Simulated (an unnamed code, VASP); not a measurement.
## One calculation of MgO, two programs

File INCAR:

```
SYSTEM = MgO
PREC = Accurate
ENCUT = 520
EDIFF = 1E-7
ISMEAR = 0
SIGMA = 0.02
LREAL = .False.
LASPH = .True.
NELM = 120
ALGO = Normal
ISIF = 2
LWAVE = .False.
LCHARG = .False.
GGA = CA
IBRION = 2
NSW = 60
EDIFFG = -0.002
GGA_COMPAT = .False.
NELMIN = 4
```

File KPOINTS:

```
regular mesh
0
Gamma
  8 8 8
  0 0 0
```

POSCAR

```
MgO
1.0
    0.0000000000      2.0595237678      2.0930819257
    2.0595237678      0.0000000000      2.0930819257
    2.0595237678      2.0595237678      0.0000000000
Mg O
1 1
Direct
    0.0000000000      0.0000000000      0.0000000000
    0.5000000000      0.5000000000      0.5000000000
```

Input for the unnamed code:

```yaml
crystal:
  lattice:
    - [0.0, 2.0595237678, 2.0930819257]
    - [2.0595237678, 0.0, 2.0930819257]
    - [2.0595237678, 2.0595237678, 0.0]
  atoms:
    - { symbol: Mg, position: [0.0, 0.0, 0.0] }
    - { symbol: O, position: [0.5, 0.5, 0.5] }
basis:
  ecutwfc: 420
kpoints:
  mp_grid: { grid: [8, 8, 8] }
hamiltonian:
  xc: lda
  pseudopotentials: { kind: paw, paw: { folder: soft_1 } }
scf:
  occupations: { method: gaussian, width: 0.02 }
output:
  forces: true
  stress: true
  eigenvalues: true
relax:
  adjacent_minimum: "off"
  f_tol: 0.002
  max_steps: 40
```

Change from the starting cell: strained cell.

Alike in both runs: task relaxation of the atoms; functional LDA; k mesh 8 × 8 × 8; occupations gaussian, width 0.02 eV; no spin polarisation.

|  | VASP | unnamed code |
| --- | --- | --- |
| version | VASP 6.6.1 | unnamed code |
| potentials or method | VASP PAW LDA potentials, release 64 (Mg, O), cutoff 520 eV | scalar-relativistic, plane waves, PAW |
| valence electrons in the cell | 8 | 16 |

|  | VASP | unnamed code | unnamed code less VASP |
| --- | --- | --- | --- |
| gap on the k mesh at the Fermi level, each at its own relaxed structure (eV) | 5.14 | 5.15 | +0.004 |

LDA's correlation is that of Perdew and Zunger in VASP and of Perdew and Wang (1992) in the unnamed code. VASP's potentials hold 8 valence electrons a cell and the unnamed code's 16, so a difference there can come from the potentials and not from the codes. The unnamed code's warnings: stress scf threshold loose.

Noted on VASP's run: the relaxation stopped at its first step, so nothing moved.

Cost of the runs:

|  | unnamed code | VASP |
| --- | --- | --- |
| wall time | 0.43 s | not given |
| run on | 4 threads | 1 core |
| processor | Arm Neoverse V1 | Intel Xeon 8259CL |
| launch command | `dft run input.yaml --threads 4 --pin off --max-ram 10240MiB --backend cpu --events-out ev --progress --plain --runs-dir out` | `mpirun -np 1 vasp_std > vasp.out` |

Each run was timed once on a host shared with other jobs, which can slow it. The unnamed code's time covers its whole relaxation. The unnamed code was a development build. These times show the scale of the cost.
